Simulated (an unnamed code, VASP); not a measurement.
Two plane-wave programs on B3SbAs2

POSCAR

```
B3SbAs2
1.0
    3.4986605194      0.0000000000      0.0000000000
   -1.7493302597      3.0299288890      0.0000000000
    0.0000000000      0.0000000000      8.5788212809
As Sb B
2 1 3
Direct
    0.0000000000      0.0000000000      0.0049011444
    0.3333333333      0.6666666667      0.3249697059
    0.6666666667      0.3333333333      0.6685526247
    0.3333333333      0.6666666667      0.0832166960
    0.6666666667      0.3333333333      0.4027912504
    0.0000000000      0.0000000000      0.7655685785
```

Contents of INCAR.step1:

```
  ALGO = Normal
  EDIFF = 1E-5
  ENCUT = 420
  GGA = PE
  GGA_COMPAT = F
  ISIF = 2
  ISMEAR = 0
  LASPH = T
  LCHARG = F
  LREAL = F
  LWAVE = T
  NBANDS = 21
  NELM = 120
  PREC = Accurate
  SIGMA = 0.01
```

Contents of INCAR.step2:

```
  ALGO = Normal
  EDIFF = 1E-6
  ENCUT = 420
  GGA = PE
  GGA_COMPAT = F
  HFSCREEN = 0.2079
  ISIF = 2
  ISMEAR = 0
  ISTART = 1
  LASPH = T
  LCHARG = F
  LHFCALC = T
  LREAL = F
  LWAVE = F
  NBANDS = 21
  NELM = 120
  PREC = Accurate
  PRECFOCK = Normal
  SIGMA = 0.01
```

Contents of KPOINTS:

```
k-points
0
Gamma
  6 6 2
```

Input for the unnamed code:

```yaml
crystal:
  lattice:
    - [3.4986605194, 0.0, 0.0]
    - [-1.7493302597, 3.029928889, 0.0]
    - [0.0, 0.0, 8.5788212809]
  atoms:
    - { symbol: As, position: [0.0, 0.0, 0.0049011444] }
    - { symbol: As, position: [0.3333333333, 0.6666666667, 0.3249697059] }
    - { symbol: Sb, position: [0.6666666667, 0.3333333333, 0.6685526247] }
    - { symbol: B, position: [0.3333333333, 0.6666666667, 0.083216696] }
    - { symbol: B, position: [0.6666666667, 0.3333333333, 0.4027912504] }
    - { symbol: B, position: [0.0, 0.0, 0.7655685785] }
kpoints:
  mp_grid: { grid: [6, 6, 2] }
  band_path:
    path:
      - [0.0, 0.0, 0.0]
      - [0.5, 0.0, 0.0]
      - [0.3333333333, 0.3333333333, 0.0]
      - [0.0, 0.0, 0.5]
      - [0.5, 0.0, 0.5]
      - [0.3333333333, 0.3333333333, 0.5]
      - [0.0, 0.398438, 0.208333]
    npoints: 1
hamiltonian:
  xc: hse06
scf:
  occupations: { method: fixed }
  n_extra_bands: 5
output:
  forces: true
  stress: true
  eigenvalues: true
```

Alike in both runs: task single point; functional HSE06; k mesh 6 × 6 × 2; no spin polarisation.

|  | VASP | unnamed code |
| --- | --- | --- |
| version | VASP 6.6.1 | unnamed code |
| potentials or method | VASP PAW PBE potentials, release 64 (As, Sb, B) | plane waves, PAW |
| plane-wave cutoff (eV) | 420 | 420 |
| occupations | gaussian, width 0.01 eV | fixed |
| valence electrons in the cell | 24 | 54 |

|  | VASP | unnamed code | unnamed code less VASP |
| --- | --- | --- | --- |
| gap on the k mesh at the Fermi level (eV) | 1.45 | 1.43 | -0.017 |
| rms of the force components (eV/Å) | 0.019 | 0.013 | -0.0058 |

Atom by atom the forces differ by 0.007 eV/Å (rms over components). VASP's potentials hold 24 valence electrons a cell and the unnamed code's 54, so a difference there can come from the potentials and not from the codes. The unnamed code's warnings: stress exchange threshold loose, stress scf threshold loose.

Neither program's run includes spin-orbit coupling.

Run times:

|  | unnamed code | VASP |
| --- | --- | --- |
| wall time | 67 s | not given |
| run on | 4 threads | 1 core |
| processor | Arm Neoverse V1 | Intel Xeon 8259CL |
| launch command | `dft run input.yaml --threads 4 --pin off --max-ram 6451MiB --backend cpu --events-out ev --progress --plain --runs-dir out` | `mpirun -np 1 vasp_std > vasp.out` |

Each run was timed once on a shared host, so it is rough. A time includes anything else that the run computed. The unnamed code was a development build.
